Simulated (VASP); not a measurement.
# HfN (Fm-3m) in VASP: vibrations by perturbation theory with PBEsol

Aim: the vibrations by perturbation theory of HfN with PBEsol.

Program: VASP 6.6.1. These are calculated values, not measurements. Logs are shortened: lines on timing, memory, paths and dates and some standing lists are left out, and cuts for length are marked.

### Step 1. The cell of the first run

Symmetry: Fm-3m, No. 225, cubic system. Conventional cell: a = 4.502 Å, b = 4.502 Å, c = 4.502 Å, α = 90.00°, β = 90.00°, γ = 90.00°. Within 3.0 Å of Hf (site symmetry m-3m) lie 6 N at 2.25 Å. N (site symmetry m-3m) has 6 Hf at 2.25 Å within 3.0 Å.

### Step 2. Vibrations by perturbation theory, PBEsol

The input, INCAR:

```
SYSTEM = HfN
PREC = Accurate
ENCUT = 600
EDIFF = 1E-8
ISMEAR = 1
SIGMA = 0.1
LREAL = .FALSE.
LASPH = .TRUE.
NELM = 120
ALGO = Normal
ISIF = 2
LWAVE = .FALSE.
LCHARG = .FALSE.
GGA = PS
NBANDS = 14
IBRION = 8
NSW = 1
GGA_COMPAT = .FALSE.
```

The input, KPOINTS:

```
regular mesh
0
G
  16 16 16
  0 0 0
```

The input, POSCAR:

```
HfN
1.0
    0.0000000000      2.2508659414      2.2508659414
    2.2508659414      0.0000000000      2.2508659414
    2.2508659414      2.2508659414      0.0000000000
Hf N
1 1
Direct
    0.0000000000      0.0000000000      0.0000000000
    0.5000000000      0.5000000000      0.5000000000
```

Potentials or basis: VASP PAW PBE potentials, release 64 (Hf_pv, N).

Started as:

```sh
> cat potpaw_PBE.64/Hf_pv/POTCAR potpaw_PBE.64/N/POTCAR > POTCAR
> mpirun -np 1 vasp_std > vasp.out
```

OUTCAR:

```text
SYSTEM = HfN
   PREC = Accurate
   ENCUT = 600
   EDIFF = 1E-8
   ISMEAR = 1
   LREAL = .FALSE.
   LASPH = .TRUE.
   NELM = 120
   ISIF = 2
   GGA = PS
   IBRION = 8
   NSW = 1

 ion  position               nearest neighbor table
   1  0.000  0.000  0.000-   2 2.25   2 2.25   2 2.25   2 2.25   2 2.25   2 2.25
   2  0.500  0.500  0.500-   1 2.25   1 2.25   1 2.25   1 2.25   1 2.25   1 2.25

  LATTYP: Found a face centered cubic cell.
 ALAT       =     4.5017318828

  Lattice vectors:

 A1 = (   0.0000000000,   2.2508659414,   2.2508659414)
 A2 = (   2.2508659414,   0.0000000000,   2.2508659414)
 A3 = (   2.2508659414,   2.2508659414,   0.0000000000)

Analysis of symmetry for initial positions (statically):
=====================================================================
 Subroutine PRICEL returns:
 Original cell was already a primitive cell.

 Routine SETGRP: Setting up the symmetry group for a
 face centered cubic supercell.

 Subroutine GETGRP returns: Found 48 space group operations
 (whereof 48 operations were pure point group operations)
 out of a pool of 48 trial point group operations.

The static configuration has the point symmetry O_h .

Analysis of symmetry for dynamics (positions and initial velocities):
=====================================================================
 Subroutine PRICEL returns:
 Original cell was already a primitive cell.

 Routine SETGRP: Setting up the symmetry group for a
 face centered cubic supercell.

 Subroutine GETGRP returns: Found 48 space group operations
 (whereof 48 operations were pure point group operations)
 out of a pool of 48 trial point group operations.

The dynamic configuration has the point symmetry O_h .

 Subroutine INISYM returns: Found 48 space group operations
 (whereof 48 operations are pure point group operations),
 and found     1 'primitive' translations

----------------------------------------------------------------------------------------

                                     Primitive cell

  volume of cell :      22.8076

  direct lattice vectors                    reciprocal lattice vectors
     0.000000000  2.250865941  2.250865941    -0.222136730  0.222136730  0.222136730
     2.250865941  0.000000000  2.250865941     0.222136730 -0.222136730  0.222136730
     2.250865941  2.250865941  0.000000000     0.222136730  0.222136730 -0.222136730

  length of vectors
     3.183205141  3.183205141  3.183205141     0.384752103  0.384752103  0.384752103

  position of ions in fractional coordinates (direct lattice)
     0.000000000  0.000000000  0.000000000
     0.500000000  0.500000000  0.500000000

  ion indices of the primitive-cell ions
   primitive index   ion index
                 1           1
                 2           2

----------------------------------------------------------------------------------------

 KPOINTS: regular mesh

Automatic generation of k-mesh.
 Grid dimensions read from file:
 generate k-points for:   16   16   16

 Generating k-lattice:

  Cartesian coordinates                     Fractional coordinates (reciprocal lattice)
    -0.013883546  0.013883546  0.013883546     0.062500000  0.000000000  0.000000000
     0.013883546 -0.013883546  0.013883546     0.000000000  0.062500000  0.000000000
     0.013883546  0.013883546 -0.013883546     0.000000000  0.000000000  0.062500000

  Length of vectors
[... 87 lines left out ...]
 Methfessel and Paxton  Order N= 1 SIGMA  =   0.10
  energy-cutoff  :      600.00
  volume of cell :       22.81
 maximum number of plane-waves:       778
 NGX is ok and might be reduce to    28

--------------------------------------- Ionic step        1  -------------------------------------------

 number of electron      15.0000002 magnetization

 Free energy of the ion-electron system (eV)
  ---------------------------------------------------
  ext. energy  EPLUGINS =         0.00000000
  ---------------------------------------------------
  free energy    TOTEN  =       -22.99537509 eV

  energy without entropy =      -22.99505211  energy(sigma->0) =      -22.99526743

 E-fermi :   8.2807     XC(G=0): -12.9507

 val. band max:        8.2743104924   @ k =  -0.4375   0.3125   0.1250
 cond. band min:       8.2875304928   @ k =  -0.1250   0.0625   0.0000
 fundamental gap:      0.0132200004
 Fermi energy:         8.2807370026

 k-point     1 :       0.0000    0.0000    0.0000
  band No.  band energies     occupation
      1     -22.7240      2.00000
      2     -22.7240      2.00000
      3     -22.7240      2.00000
      4      -9.2074      2.00000
      5       5.2999      2.00000
      6       5.2999      2.00000
      7       5.2999      2.00000
      8       7.9170      2.00000
      9       7.9170      2.00000
     10       7.9170      2.00000
     11      10.2115     -0.00000
     12      10.2642     -0.00000
     13      10.2642     -0.00000
     14      17.8595      0.00000
[... 377 lines left out ...]
      1     -22.8258      2.00000
      2     -22.7494      2.00000
      3     -22.7259      2.00000
      4      -8.9625      2.00000
      5       4.2629      2.00000
      6       4.6149      2.00000
      7       4.9355      2.00000
      8       8.0931      2.02332
      9       8.0941      2.02404
     10       8.5469     -0.00109
     11      10.4009      0.00000
     12      11.2224      0.00000
     13      11.3282      0.00000
     14      18.6697      0.00000

 [... further k-points ...]

------------------------ aborting loop because EDIFF is reached ----------------------------------------

  FORCE on cell =-STRESS in cart. coord.  units (eV):
  Direction    XX          YY          ZZ          XY          YZ          ZX
  --------------------------------------------------------------------------------------
  -------------------------------------------------------------------------------------
  Total       -0.3310418     -0.3310418     -0.3310418     -0.0000000      0.0000000      0.0000000
  in kB      -23.2549052    -23.2549052    -23.2549052     -0.0000000      0.0000000      0.0000000
  external PRESSURE =     -23.2549052 kB  Pullay stress =       0.0000000 kB

 VOLUME and BASIS-vectors are now :
 -----------------------------------------------------------------------------
  energy-cutoff  :      600.00
  volume of cell :       22.81
      direct lattice vectors                 reciprocal lattice vectors
     0.000000000  2.250865941  2.250865941    -0.222136730  0.222136730  0.222136730
     2.250865941  0.000000000  2.250865941     0.222136730 -0.222136730  0.222136730
     2.250865941  2.250865941  0.000000000     0.222136730  0.222136730 -0.222136730

 POSITION                                       TOTAL-FORCE (eV/Angst)
 -----------------------------------------------------------------------------------
      0.00000      0.00000      0.00000         0.000000     -0.000000      0.000000
      2.25087      2.25087      2.25087        -0.000000      0.000000     -0.000000
 -----------------------------------------------------------------------------------
    total drift:                                0.000000      0.000000      0.000000

  FREE ENERGIE OF THE ION-ELECTRON SYSTEM (eV)
  ---------------------------------------------------
  free  energy   TOTEN  =       -22.9953750899 eV

  energy  without entropy=      -22.9950521106  energy(sigma->0) =      -22.99526743

[... ionic steps 2 to 3 ...]

--------------------------------------- Ionic step        4  -------------------------------------------

------------------------ aborting loop because EDIFF is reached ----------------------------------------

[... ionic steps 5 to 6 ...]

--------------------------------------- Ionic step        7  -------------------------------------------

 Free energy of the ion-electron system (eV)
  ---------------------------------------------------
  ---------------------------------------------------
  free energy    TOTEN  =        -0.23201496 eV

  energy without entropy =       -0.23201497

------------------------ aborting loop because EDIFF is reached ----------------------------------------

 INTERNAL STRAIN TENSOR  FOR ION    2  DIRECTION 1   (eV/Angst):
 -----------------------------------------------------------------------------
    -0.04555  0.00000  0.00000
    -0.00000  0.02085  0.00000
     0.00000  0.00000  0.02085

 INTERNAL STRAIN TENSOR FOR ION    2 for displacements in x,y,z  (eV/Angst):
          X           Y           Z          XY          YZ          ZX
  --------------------------------------------------------------------------------
  x     0.00000     0.00000     0.00000     0.00000     0.00000     0.00000
  y     0.00000     0.00000     0.00000     0.00000     0.00000     0.00000
  z     0.00000     0.00000     0.00000     0.00000     0.00000     0.00000

 SECOND DERIVATIVES (NOT SYMMETRIZED)
 ------------------------------------
               1X          1Y          1Z          2X          2Y          2Z
  1X   -11.985314    0.000000    0.000000   11.985314    0.000000    0.000000
  1Y     0.000000  -11.985314    0.000000    0.000000   11.985314    0.000000
  1Z     0.000000    0.000000  -11.985314    0.000000    0.000000   11.985314
  2X    11.980732    0.000000    0.000000  -11.980732    0.000000    0.000000
  2Y     0.000000   11.980732    0.000000    0.000000  -11.980732    0.000000
  2Z     0.000000    0.000000   11.980732    0.000000    0.000000  -11.980732

 Eigenvectors and eigenvalues of the dynamical matrix
 ----------------------------------------------------

   1 f  =   15.018176 THz    94.361981 2PiTHz  500.952418 cm-1    62.110156 meV
             X         Y         Z           dx          dy          dz
      0.000000  0.000000  0.000000    -0.269744   -0.000000    0.000000
      2.250866  2.250866  2.250866     0.962932   -0.000000    0.000000
[... 21 lines left out ...]
   6 f/i=    0.000746 THz     0.004686 2PiTHz    0.024879 cm-1     0.003085 meV
             X         Y         Z           dx          dy          dz
      0.000000  0.000000  0.000000     0.000000   -0.069880   -0.960393
      2.250866  2.250866  2.250866     0.000000   -0.019575   -0.269032

--------------------------------------------------------------------------------------------------------

 ELASTIC MODULI CONTR FROM IONIC RELAXATION (kBar)
 Direction    XX          YY          ZZ          XY          YZ          ZX
 --------------------------------------------------------------------------------
 XX           0.0000      0.0000      0.0000      0.0000      0.0000      0.0000
 YY           0.0000      0.0000      0.0000      0.0000      0.0000      0.0000
 ZZ           0.0000      0.0000      0.0000      0.0000      0.0000      0.0000
 XY           0.0000      0.0000      0.0000      0.0000      0.0000      0.0000
 YZ           0.0000      0.0000      0.0000      0.0000      0.0000      0.0000
 ZX           0.0000      0.0000      0.0000      0.0000      0.0000      0.0000
 --------------------------------------------------------------------------------
```

Run time: 15 min. Hardware: 1 thread of Intel Xeon 8259CL, shared host; peak memory 0.43 GiB.

What came out:

| Quantity | Value |
| --- | --- |
| Highest phonon frequency at Γ | 501 cm⁻¹ |

Phonon frequencies in cm⁻¹ (negative: imaginary):
```
              q point        frequencies
(0.000, 0.000, 0.000)  0 0 0 501 501 501
```

Caveat: the cell stands under pressure or tension, which shifts response properties; the PAW data sets were made with another functional, which shifts forces and pressure a little; spin-orbit coupling is left out, which moves the levels of the heavy elements.
